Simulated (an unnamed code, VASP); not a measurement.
**Two plane-wave programs on Cu3O2**

```xyz
5
Lattice="-1.9550 1.9550 3.4928 1.9550 -1.9550 3.4928 1.9550 1.9550 -3.4928" Properties=species:S:1:pos:R:3 pbc="T T T"
Cu    1.9550    0.0000    1.7464
Cu    0.0000    1.9550    1.7464
Cu    0.0000    0.0000    0.0000
O     1.9550    0.0000    0.0000
O     0.0000    1.9550    0.0000
```

Alike in both runs: task single point; functional LDA; k mesh 14 × 14 × 14; occupations gaussian, width 0.15 eV; no spin polarisation.

```csv
,VASP,unnamed code
version,VASP 6.6.1,unnamed code
potentials or method,"VASP PAW LDA potentials, release 64 (Cu, O), cutoff 520 eV","scalar-relativistic, plane waves, PAW"
valence electrons in the cell,45,69
```

```csv
,VASP,unnamed code,unnamed code less VASP
gap on the k mesh at the Fermi level (eV),none,none,-
pressure (GPa),10.0,8.3,-1.68
"traceless stress, the component that is largest in VASP (GPa)",12.83,10.81,-2.016
```

LDA's correlation is that of Perdew and Zunger in VASP and of Perdew and Wang (1992) in the unnamed code. A gap of «none» marks a metal or a gap that the smearing closes. VASP's potentials hold 45 valence electrons a cell and the unnamed code's 69, so a difference there can come from the potentials and not from the codes.

Cost of the runs:

|  | VASP | unnamed code |
| --- | --- | --- |
| wall time | not given | 26 s |
| run on | 1 core | 4 threads |
| processor | Intel Xeon Platinum 8375C (Ice Lake) | Arm Neoverse N1 |
| launch command | `mpirun -np 1 vasp_std > vasp.out` | `dft run input.yaml --threads 4 --pin off --max-ram 8192MiB --backend cpu --events-out ev --progress --plain --runs-dir out` |

Each run was timed once on a shared host, so it is rough. A time includes anything else that the run computed. The unnamed code was a development build.
